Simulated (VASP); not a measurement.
# Fe2I (P6/mmm) in VASP: a series of runs

The runs below take Fe2I through single point, with PBE.

Program: VASP 6.6.1. These are calculated values, not measurements. Logs are shortened: lines on timing, memory, paths and dates and some standing lists are left out, and cuts for length are marked.

## Step 1: The cell of the first run

The structure is hexagonal, space group P6/mmm (No. 191). The conventional cell has a = 4.097 Å, b = 4.097 Å, c = 3.801 Å, α = 90.00°, β = 90.00°, γ = 120.00°. Within 3.1 Å of Fe (site symmetry -6m2) lie 3 Fe at 2.37 Å and 6 I at 3.03 Å. Within 4.1 Å of I (site symmetry 6/mmm) lie 12 Fe at 3.03 Å and 8 I at 3.80 to 4.10 Å.

## Step 2: Single point, PBE, collinear spin, ferromagnetic start

File INCAR:

```
ALGO     = Normal         # electronic algorithm
EDIFF    = 1E-6           # SCF threshold, eV
ENCUT    = 520            # plane-wave cutoff, eV
GGA      = PE             # functional
ISIF     = 2              # what is computed and relaxed
ISMEAR   = 0              # smearing method
ISPIN    = 2              # spin polarisation
LASPH    = True           # aspherical terms in the spheres
LCHARG   = True           # write CHGCAR
LELF     = True           # ELF
LMAXMIX  = 4              # l up to which the mixer works
LORBIT   = 11             # projections on sites
LREAL    = False          # projectors in reciprocal space
LVHAR    = True         
LWAVE    = False          # write WAVECAR
MAGMOM   = 2.7 2.7 0.11   # initial moments
NBANDS   = 22             # bands
NELM     = 150            # most SCF steps
PREC     = Accurate       # precision mode
SIGMA    = 0.1            # smearing width, eV
```

File KPOINTS:

```
k-points
0
Gamma
  12 12 12
```

File POSCAR:

```
Fe2I
1.0
    4.0973295270      0.0000000000      0.0000000000
   -2.0486647635      3.5483914581      0.0000000000
    0.0000000000      0.0000000000      3.8010518761
Fe I
2 1
Direct
    0.3333333333      0.6666666667      0.5000000000
    0.6666666667      0.3333333333      0.5000000000
    0.0000000000      0.0000000000      0.0000000000
```

Potentials or basis: VASP PAW PBE potentials, release 64 (Fe, I).

Launch:

```console
$ cat potpaw_PBE.64/Fe/POTCAR potpaw_PBE.64/I/POTCAR > POTCAR
$ mpirun -np 1 vasp_std > vasp.out
```

OUTCAR:

```text
EDIFF = 1E-6
   ENCUT = 520
   GGA = PE
   ISIF = 2
   ISMEAR = 0
   ISPIN = 2
   LASPH = True
   LORBIT = 11
   LREAL = False
   NELM = 150
   PREC = Accurate

 ion  position               nearest neighbor table
   1  0.333  0.667  0.500-   2 2.37   2 2.37   2 2.37   3 3.03   3 3.03   3 3.03   3 3.03   3 3.03
                             3 3.03
   2  0.667  0.333  0.500-   1 2.37   1 2.37   1 2.37   3 3.03   3 3.03   3 3.03   3 3.03   3 3.03
                             3 3.03
   3  0.000  0.000  0.000-   1 3.03   2 3.03   1 3.03   2 3.03   2 3.03   2 3.03   1 3.03   1 3.03
                             2 3.03   2 3.03   1 3.03   1 3.03

  LATTYP: Found a hexagonal cell.
 ALAT       =     4.0973295270
 C/A-ratio  =     0.9276900603

  Lattice vectors:

 A1 = (   4.0973295270,   0.0000000000,   0.0000000000)
 A2 = (  -2.0486647635,   3.5483914581,   0.0000000000)
 A3 = (   0.0000000000,   0.0000000000,   3.8010518761)

Analysis of symmetry for initial positions (statically):
=====================================================================
 Subroutine PRICEL returns:
 Original cell was already a primitive cell.

 Routine SETGRP: Setting up the symmetry group for a
 hexagonal supercell.

 Subroutine GETGRP returns: Found 24 space group operations
 (whereof 24 operations were pure point group operations)
 out of a pool of 24 trial point group operations.

The static configuration has the point symmetry D_6h.

Analysis of symmetry for dynamics (positions and initial velocities):
=====================================================================
 Subroutine PRICEL returns:
 Original cell was already a primitive cell.

 Routine SETGRP: Setting up the symmetry group for a
 hexagonal supercell.

 Subroutine GETGRP returns: Found 24 space group operations
 (whereof 24 operations were pure point group operations)
 out of a pool of 24 trial point group operations.

The dynamic configuration has the point symmetry D_6h.

Analysis of structural, dynamic, and magnetic symmetry:
=====================================================================
 Subroutine PRICEL returns:
 Original cell was already a primitive cell.

 Routine SETGRP: Setting up the symmetry group for a
 hexagonal supercell.

 Subroutine GETGRP returns: Found 24 space group operations
 (whereof 24 operations were pure point group operations)
 out of a pool of 24 trial point group operations.

The overall configuration has the point symmetry D_6h.

 Subroutine INISYM returns: Found 24 space group operations
 (whereof 24 operations are pure point group operations),
 and found     1 'primitive' translations

[... 121 lines left out ...]
   GGA     = PE    functional components
   LHFCALC =     F    Hartree Fock is set to
   AEXX    =    0.0000 exact exchange contribution
   IVDW    =     0    specifies the selected vdW correction
   LEPSILON=     F    determine dielectric tensor
   LRPA    =     F    only Hartree local field effects (RPA)
 spin polarized calculation
 Gauss-broadening in eV      SIGMA  =   0.10
  energy-cutoff  :      520.00
  volume of cell :       55.26
 maximum number of plane-waves:      1509
   NGX = 15   NGY = 15   NGZ = 15

 number of electron      22.9999998 magnetization       5.2840133

 Free energy of the ion-electron system (eV)
  ---------------------------------------------------
  ext. energy  EPLUGINS =         0.00000000
  ---------------------------------------------------
  free energy    TOTEN  =       -15.30163420 eV

  energy without entropy =      -15.29167046  energy(sigma->0) =      -15.29665233

 E-fermi :   7.2894     XC(G=0): -11.0672

 val. band max:        7.2811808569   @ k =   0.4167   0.0833   0.4167
 cond. band min:       7.2912870580   @ k =   0.1667   0.0833   0.5000
 fundamental gap:      0.0101062011
 Fermi energy:         7.2894449527

 spin component 1

 k-point     1 :       0.0000    0.0000    0.0000
  band No.  band energies     occupation
      1      -8.1739      1.00000
      2       2.6852      1.00000
      3       2.6852      1.00000
      4       3.3250      1.00000
      5       3.3929      1.00000
      6       4.4612      1.00000
[... 589 lines left out ...]
     21      16.3138      0.00000
     22      17.0731      0.00000

 [... further k-points ...]

 spin component 2

 k-point     1 :       0.0000    0.0000    0.0000
  band No.  band energies     occupation
      1      -8.0848      1.00000
      2       3.1201      1.00000
      3       3.1201      1.00000
      4       3.4790      1.00000
      5       4.6458      1.00000
      6       6.3363      1.00000
[... 589 lines left out ...]
     21      16.6925      0.00000
     22      17.8788      0.00000

 [... further k-points ...]

------------------------ aborting loop because EDIFF is reached ----------------------------------------

  FORCE on cell =-STRESS in cart. coord.  units (eV):
  Direction    XX          YY          ZZ          XY          YZ          ZX
  --------------------------------------------------------------------------------------
  -------------------------------------------------------------------------------------
  Total       -0.0370393     -0.0370393     -0.0481769      0.0000000      0.0000000      0.0000000
  in kB       -1.0738326     -1.0738326     -1.3967327      0.0000000      0.0000000      0.0000000
  external PRESSURE =      -1.1814660 kB  Pullay stress =       0.0000000 kB

 VOLUME and BASIS-vectors are now :
 -----------------------------------------------------------------------------
  energy-cutoff  :      520.00
  volume of cell :       55.26
      direct lattice vectors                 reciprocal lattice vectors
     4.097329527  0.000000000  0.000000000     0.244061405  0.140908918  0.000000000
    -2.048664764  3.548391458  0.000000000     0.000000000  0.281817835  0.000000000
     0.000000000  0.000000000  3.801051876     0.000000000  0.000000000  0.263085070

 POSITION                                       TOTAL-FORCE (eV/Angst)
 -----------------------------------------------------------------------------------
     -0.00000      2.36559      1.90053         0.000000     -0.000000      0.000000
      2.04866      1.18280      1.90053        -0.000000      0.000000      0.000000
      0.00000      0.00000      0.00000        -0.000000      0.000000      0.000000
 -----------------------------------------------------------------------------------
    total drift:                                0.000000      0.000000      0.000000

  FREE ENERGIE OF THE ION-ELECTRON SYSTEM (eV)
  ---------------------------------------------------
  free  energy   TOTEN  =       -15.3016342033 eV

  energy  without entropy=      -15.2916704560  energy(sigma->0) =      -15.29665233

 total charge

# of ion       s       p       d       tot
------------------------------------------
    1        0.415   0.296   6.352   7.062
    2        0.415   0.296   6.352   7.062
    3        1.538   2.562   0.105   4.205
--------------------------------------------------
tot          2.368   3.154  12.808  18.329

 magnetization (x)

# of ion       s       p       d       tot
------------------------------------------
    1       -0.010  -0.001   2.547   2.536
    2       -0.010  -0.001   2.547   2.536
    3        0.012   0.088  -0.011   0.089
--------------------------------------------------
tot         -0.007   0.086   5.082   5.161
```

stdout:

```text
POSCAR found type information on POSCAR FeI
 POSCAR found :  2 types and       3 ions
 scaLAPACK will be used
 LDA part: xc-table for (Slater+PW92), standard interpolation
 POSCAR, INCAR and KPOINTS ok, starting setup
 FFT: planning ... GRIDC
 FFT: planning ... GRID_SOFT
 FFT: planning ... GRID
 WAVECAR not read
 entering main loop
```

Run time: 2.5 min. Hardware: 1 thread of Intel Xeon 6975P-C (Granite Rapids), shared host; peak memory 0.36 GiB.

Results:

```yaml
Free_energy: -15.3016 eV
Pressure: -0.1 GPa
Net_moment: 5.28 μB per cell
Site_moments: Fe +2.54; I +0.09 μB
Valence_electrons_inside_the_program's_atomic_spheres: Fe 7.06; I 4.21
```

Levels at points of the mesh, in eV from the Fermi level:
Spin up:
| k point | band 10 | band 11 | band 12 | band 13 | band 14 | band 15 | band 16 | band 17 | band 18 | band 19 |
| --- | --- | --- | --- | --- | --- | --- | --- | --- | --- | --- |
| (0.00, 0.00, 0.00) | -2.04 | -2.01 | -1.64 | -1.64 | -0.77 | -0.77 | 3.53 | 3.53 | 4.26 | 6.91 |
| (0.50, 0.00, 0.00) | -2.02 | -1.35 | -0.87 | -0.72 | -0.64 | -0.12 | 4.03 | 4.51 | 4.54 | 6.52 |
| (0.00, 0.00, 0.50) | -2.33 | -2.33 | -1.53 | -0.52 | -0.52 | 1.46 | 2.58 | 6.24 | 6.24 | 6.61 |
| (0.50, 0.00, 0.50) | -1.75 | -1.42 | -1.41 | -0.95 | -0.85 | -0.08 | 2.04 | 2.10 | 4.06 | 8.24 |
Spin down:
| k point | band 5 | band 6 | band 7 | band 8 | band 9 | band 10 | band 11 | band 12 | band 13 | band 14 |
| --- | --- | --- | --- | --- | --- | --- | --- | --- | --- | --- |
| (0.00, 0.00, 0.00) | -2.64 | -0.95 | -0.60 | -0.60 | -0.52 | -0.52 | 0.58 | 0.91 | 0.91 | 0.97 |
| (0.50, 0.00, 0.00) | -2.10 | -1.10 | -0.98 | -0.95 | -0.30 | 0.29 | 0.57 | 1.13 | 1.35 | 1.45 |
| (0.00, 0.00, 0.50) | -1.11 | -1.11 | -0.87 | -0.87 | -0.40 | -0.40 | -0.23 | 1.32 | 1.77 | 1.83 |
| (0.50, 0.00, 0.50) | -2.85 | -1.52 | -1.08 | -0.37 | 0.56 | 0.89 | 0.96 | 1.12 | 1.24 | 1.49 |

Caveat: spin-orbit coupling is left out, which moves the levels of the heavy elements.

(Part 1 of 2 ends here.)
